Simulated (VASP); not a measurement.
# Ta (P6_3/mmc) in VASP: a series of runs

Runs on Ta. Level: LDA. Tasks: single point.

Everything below comes from runs of VASP 6.6.1. Logs are shortened: lines on timing, memory, paths and dates and some standing lists are left out, and cuts for length are marked.

**1. The cell of the first run**

Symmetry: P6_3/mmc, No. 194, hexagonal system. The conventional cell has a = 2.764 Å, b = 2.764 Å, c = 4.902 Å, α = 90.00°, β = 90.00°, γ = 120.00°. Ta (site symmetry -6m2) has 12 Ta at 2.76 to 2.92 Å within 3.6 Å.

This isn't the form of Ta at room conditions, which is bcc.

**2. Single point, LDA**

File INCAR:

```
PREC = Accurate
ENCUT = 520
EDIFF = 1E-6
ISMEAR = -1
SIGMA = 0.08
LREAL = False
LASPH = True
NELM = 80
ALGO = Normal
ISIF = 2
LWAVE = False
LCHARG = False
NBANDS = 18
```

File KPOINTS:

```
Automatic mesh
0
Gamma
  16 16 9
```

File POSCAR:

```
Ta
1.0
    2.7644942467      0.0000000000      0.0000000000
   -1.3822471233      2.3941222462      0.0000000000
    0.0000000000      0.0000000000      4.9018768997
Ta
2
Direct
    0.3333333333      0.6666666667      0.2500000000
    0.6666666667      0.3333333333      0.7500000000
```

Potentials or basis: VASP PAW LDA potentials, release 64 (Ta_pv).

Command:

```bash
cat potpaw_LDA.64/Ta_pv/POTCAR > POTCAR
mpirun -np 1 vasp_std > vasp.out
```

OUTCAR:

```text
PREC = Accurate
   ENCUT = 520
   EDIFF = 1E-6
   ISMEAR = -1
   LREAL = False
   LASPH = True
   NELM = 80
   ISIF = 2

 ion  position               nearest neighbor table
   1  0.333  0.667  0.250-   2 2.92   2 2.92   2 2.92   2 2.92   2 2.92   2 2.92
   2  0.667  0.333  0.750-   1 2.92   1 2.92   1 2.92   1 2.92   1 2.92   1 2.92

  LATTYP: Found a hexagonal cell.
 ALAT       =     2.7644942467
 C/A-ratio  =     1.7731550375

  Lattice vectors:

 A1 = (   2.7644942467,   0.0000000000,   0.0000000000)
 A2 = (  -1.3822471233,   2.3941222462,   0.0000000000)
 A3 = (   0.0000000000,   0.0000000000,   4.9018768997)

Analysis of symmetry for initial positions (statically):
=====================================================================
 Subroutine PRICEL returns:
 Original cell was already a primitive cell.

 Routine SETGRP: Setting up the symmetry group for a
 hexagonal supercell.

 Subroutine GETGRP returns: Found 24 space group operations
 (whereof 12 operations were pure point group operations)
 out of a pool of 24 trial point group operations.

The static configuration has the point symmetry D_3d.
 The point group associated with its full space group is D_6h.

Analysis of symmetry for dynamics (positions and initial velocities):
=====================================================================
 Subroutine PRICEL returns:
 Original cell was already a primitive cell.

 Routine SETGRP: Setting up the symmetry group for a
 hexagonal supercell.

 Subroutine GETGRP returns: Found 24 space group operations
 (whereof 12 operations were pure point group operations)
 out of a pool of 24 trial point group operations.

The dynamic configuration has the point symmetry D_3d.
 The point group associated with its full space group is D_6h.

 Subroutine INISYM returns: Found 24 space group operations
 (whereof 12 operations are pure point group operations),
 and found     1 'primitive' translations

----------------------------------------------------------------------------------------

                                     Primitive cell

  volume of cell :      32.4433

  direct lattice vectors                    reciprocal lattice vectors
     2.764494247  0.000000000  0.000000000     0.361729818  0.208844808  0.000000000
    -1.382247123  2.394122246  0.000000000     0.000000000  0.417689615  0.000000000
     0.000000000  0.000000000  4.901876900     0.000000000  0.000000000  0.204003491

  length of vectors
[... 75 lines left out ...]
   ICHARG =      2    charge: 1-file 2-atom 10-const
   ISPIN  =      1    spin polarized calculation?
   LNONCOLLINEAR =      F non collinear calculations
   LSORBIT =      F    spin-orbit coupling
   LASPH  =      T    aspherical Exc in radial PAW
   ENCUT  =  520.0 eV  38.22 Ry    6.18 a.u.   5.14  5.14  9.11*2*pi/ulx,y,z
   NELM   =     80;   NELMIN=  2; NELMDL= -5     # of ELM steps
   EDIFF  = 0.1E-05   stopping-criterion for ELM
   LREAL  =      F    real-space projection
   EDIFFG = 0.1E-04   stopping-criterion for IOM
   NSW    =      0    number of steps for IOM
   IBRION =     -1    ionic relax: 0-MD 1-quasi-New 2-CG
   NFREE  =      0    steps in history (QN), initial steepest desc. (CG)
   ISIF   =      2    stress and relaxation
   ISYM   =      2    0-nonsym 1-usesym 2-fastsym
   POTIM  = 0.5000    time-step for ionic-motion
   TEBEG  =    0.0;   TEEND  =   0.0 temperature during run
   PSTRESS=    0.0 pullay stress
   NELECT =      22.0000    total number of electrons
   NUPDOWN=      -1.0000    fix difference up-down
   EMIN   =  10.00;   EMAX   =-10.00  energy-range for DOS
   EFERMI =   0.00;   METHOD = LEGACY
   ISMEAR =    -1;   SIGMA  =   0.08  broadening in eV -4-tet -1-fermi 0-gaus
   EFERMI_NEDOS =   21; number of points for ismear=-14 and -15
   IALGO  =     38    algorithm
   IMIX   =      4    mixing-type and parameters
     AMIX     =   0.40;   BMIX     =  1.00
     AMIX_MAG =   1.60;   BMIX_MAG =  1.00
  volume/ion in A,a.u.               =      16.22       109.47
  Fermi-wavevector in a.u.,A,eV,Ry     =   1.438272  2.717939 28.145356  2.068625
  Thomas-Fermi vector in A             =   2.557257
   LORBIT       =      0    0 simple, 1 ext, 2 COOP (PROOUT), +10 PAW based schemes
   GGA     = CA    functional components
   LHFCALC =     F    Hartree Fock is set to
   AEXX    =    0.0000 exact exchange contribution
   IVDW    =     0    specifies the selected vdW correction
   LEPSILON=     F    determine dielectric tensor
   LRPA    =     F    only Hartree local field effects (RPA)
 non-spin polarized calculation
  energy-cutoff  :      520.00
  volume of cell :       32.44
 maximum number of plane-waves:       886
 NGX is ok and might be reduce to    24

 number of electron      22.0000004 magnetization

 Free energy of the ion-electron system (eV)
  ---------------------------------------------------
  ext. energy  EPLUGINS =         0.00000000
  ---------------------------------------------------
  free energy    TOTEN  =       -24.87298712 eV

  energy without entropy =      -24.82700993  energy(sigma->0) =      -24.84999852

 E-fermi :   6.7776     XC(G=0): -13.3249

 val. band max:        6.7734424010   @ k =   0.0625   0.0625   0.4444
 cond. band min:       6.7808391289   @ k =   0.1250   0.1250   0.2222
 fundamental gap:      0.0073967278
 Fermi energy:         6.7775743527

 k-point     1 :       0.0000    0.0000    0.0000
  band No.  band energies     occupation
      1     -27.7001      2.00000
      2     -26.3164      2.00000
      3     -26.1865      2.00000
      4     -26.1865      2.00000
      5     -26.0493      2.00000
      6     -26.0493      2.00000
[... 481 lines left out ...]
      5     -26.5639      2.00000
      6     -26.4736      2.00000
[... 10 lines left out ...]
     17      14.3829      0.00000
     18      17.2794      0.00000

 [... further k-points ...]
[... 5 lines left out ...]
  --------------------------------------------------------------------------------------
  -------------------------------------------------------------------------------------
  Total        4.4770346      4.4770346      4.4685044      0.0000000      0.0000000      0.0000000
  in kB      221.0938268    221.0938268    220.6725744      0.0000000      0.0000000      0.0000000
  external PRESSURE =     220.9534093 kB  Pullay stress =       0.0000000 kB

 VOLUME and BASIS-vectors are now :
 -----------------------------------------------------------------------------
  energy-cutoff  :      520.00
  volume of cell :       32.44
      direct lattice vectors                 reciprocal lattice vectors
     2.764494247  0.000000000  0.000000000     0.361729818  0.208844808  0.000000000
    -1.382247123  2.394122246  0.000000000     0.000000000  0.417689615  0.000000000
     0.000000000  0.000000000  4.901876900     0.000000000  0.000000000  0.204003491

 POSITION                                       TOTAL-FORCE (eV/Angst)
 -----------------------------------------------------------------------------------
     -0.00000      1.59608      1.22547         0.000000     -0.000000      0.000000
      1.38225      0.79804      3.67641        -0.000000      0.000000      0.000000
 -----------------------------------------------------------------------------------
    total drift:                               -0.000000      0.000000     -0.000000

  FREE ENERGIE OF THE ION-ELECTRON SYSTEM (eV)
  ---------------------------------------------------
  free  energy   TOTEN  =       -24.8729871212 eV

  energy  without entropy=      -24.8270099269  energy(sigma->0) =      -24.84999852
```

stdout:

```text
POSCAR found type information on POSCAR Ta
 POSCAR found :  1 types and       2 ions
 scaLAPACK will be used
 LDA part: xc-table for (Slater(with rela. corr.)+CA(PZ))
 , standard interpolation
 POSCAR, INCAR and KPOINTS ok, starting setup
 FFT: planning ... GRIDC
 FFT: planning ... GRID_SOFT
 FFT: planning ... GRID
 WAVECAR not read
 entering main loop
```

It took 23 s on 1 thread of Intel Xeon 6975P-C (Granite Rapids), shared host; peak memory 0.19 GiB.

Results:

| Item | Value |
| --- | --- |
| Free energy | -24.8730 eV |
| Pressure | 22.1 GPa |
| Band gap on the k mesh | zero (bands 11 and 12 overlap by 2.61 eV) |

Levels at points of the mesh, in eV from the Fermi level:
```tsv
k point	band 7	band 8	band 9	band 10	band 11	band 12	band 13	band 14	band 15	band 16
(0.00, 0.00, 0.00)	-8.69	-5.42	-0.82	0.48	0.48	0.57	1.18	1.18	3.27	3.27
(0.50, 0.00, 0.00)	-4.63	-4.53	-4.09	-0.45	-0.07	0.63	0.71	6.54	7.58	7.97
```

Caveat: the cell stands under pressure; spin-orbit coupling is left out, which moves the levels of the heavy elements.

**3. Single point, LDA**

File INCAR:

```
PREC     = Accurate       # precision mode
ENCUT    = 520            # plane-wave cutoff, eV
EDIFF    = 1E-6           # SCF threshold, eV
ISMEAR   = -1             # smearing method
SIGMA    = 0.08           # smearing width, eV
LREAL    = False          # projectors in reciprocal space
LASPH    = True           # aspherical terms in the spheres
NELM     = 80             # most SCF steps
ALGO     = Normal         # electronic algorithm
ISIF     = 2              # what is computed and relaxed
LWAVE    = False          # write WAVECAR
LCHARG   = False          # write CHGCAR
NBANDS   = 18             # bands
```

KPOINTS is that of step 2.

File POSCAR:

```
Ta
1.0
    2.7629209769      0.0000000000      0.0000000000
   -1.3814604885      2.3927597547      0.0000000000
    0.0000000000      0.0000000000      4.9006176414
Ta
2
Direct
    0.3333333333      0.6666666667      0.2500000000
    0.6666666667      0.3333333333      0.7500000000
```

Potentials or basis: VASP PAW LDA potentials, release 64 (Ta_pv).

Command:

```bash
cat potpaw_LDA.64/Ta_pv/POTCAR > POTCAR
mpirun -np 1 vasp_std > vasp.out
```

Run time: 24 s. Hardware: 1 thread of Intel Xeon 6975P-C (Granite Rapids), shared host; peak memory 0.19 GiB.

The run converged. Its results:

```yaml
Free_energy: -24.8667 eV
Pressure: 22.5 GPa
Band_gap_on_the_k_mesh: zero (bands 11 and 12 overlap by 2.61 eV)
```

Stress tensor (GPa, compression positive):
```
22.55  0.00  0.00
 0.00 22.55  0.00
 0.00  0.00 22.41
```

Levels at points of the mesh, in eV from the Fermi level:
| k point | band 8 | band 9 | band 10 | band 11 | band 12 | band 13 | band 14 | band 15 |
| --- | --- | --- | --- | --- | --- | --- | --- | --- |
| (0.00, 0.00, 0.00) | -5.42 | -0.83 | 0.48 | 0.48 | 0.57 | 1.18 | 1.18 | 3.28 |
| (0.50, 0.00, 0.00) | -4.53 | -4.10 | -0.46 | -0.06 | 0.62 | 0.71 | 6.55 | 7.60 |

Caveat: the cell stands under pressure; spin-orbit coupling is left out, which moves the levels of the heavy elements.
